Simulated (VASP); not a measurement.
Wanted: the native input for a VASP 6.6.1 run.

* Task: relaxation of the atoms
* Functional: PBE
* Dispersion: D3(BJ)
* Potentials or basis: VASP PAW PBE potentials, release 64 (Ir, Se, Te)
* Cutoff: 520 eV
* k mesh: 15 × 15 × 1
* Occupations: gaussian, width 0.1 eV
* Spin: no spin polarisation
* Dipole correction: yes
* Further INCAR settings: ALGO = Normal; EDIFF = 1e-07; IBRION = 2; EDIFFG = -0.01; NSW = 60

The structure of TeIrSe lies in POSCAR:

```
TeIrSe
1.0
    3.4650595456      0.0000000000      0.0000000000
   -1.7325297728      3.0620710124      0.0000000000
    0.0000000000      0.0000000000     32.0000000000
Ir Se Te
1 1 1
Direct
    0.0000000000      0.0000000000      0.5058701864
    0.3333333333      0.6666666667      0.5476183169
    0.3333333333      0.6666666667      0.4465114966
```

This cell differs from its parent crystal: strain along x -0.020.

One way to write it, as run:

INCAR

```
SYSTEM = TeIrSe
PREC = Accurate
ENCUT = 520
EDIFF = 1E-7
ISMEAR = 0
SIGMA = 0.1
LREAL = .False.
LASPH = .True.
NELM = 100
ALGO = Normal
ISIF = 2
LWAVE = .False.
LCHARG = .False.
LDIPOL = .True.
IDIPOL = 3
DIPOL = 0.5 0.5 0.500
GGA = PE
IVDW = 12
IBRION = 2
NSW = 60
EDIFFG = -0.01
LUSENCCL = .False.
```

KPOINTS

```
Automatic mesh
0
Gamma
  15 15 1
  0 0 0
```

Potentials or basis: VASP PAW PBE potentials, release 64 (Ir, Se, Te).

The run is started by

```bash
$ cat potpaw_PBE.64/Ir/POTCAR potpaw_PBE.64/Se/POTCAR potpaw_PBE.64/Te/POTCAR > POTCAR
$ mpirun -np 1 vasp_std > vasp.out
```

It gave:

```
Energy gained by relaxing  : 2.8 meV/atom
Ionic steps                : 10
Band gap on the k mesh     : zero (an odd number of electrons rules out a gap without spin polarisation)
Dispersion energy per atom : -0.350 eV
```

Caveat: the cell differs from its parent crystal (strain along x -0.020); spin-orbit coupling is left out, which moves the levels of the heavy elements.

Run time: 9.2 min on 1 × NVIDIA H100 80GB with 1 thread of AMD EPYC 7R13 Processor (Zen 3), on a shared host, peak memory 1.8 GiB.
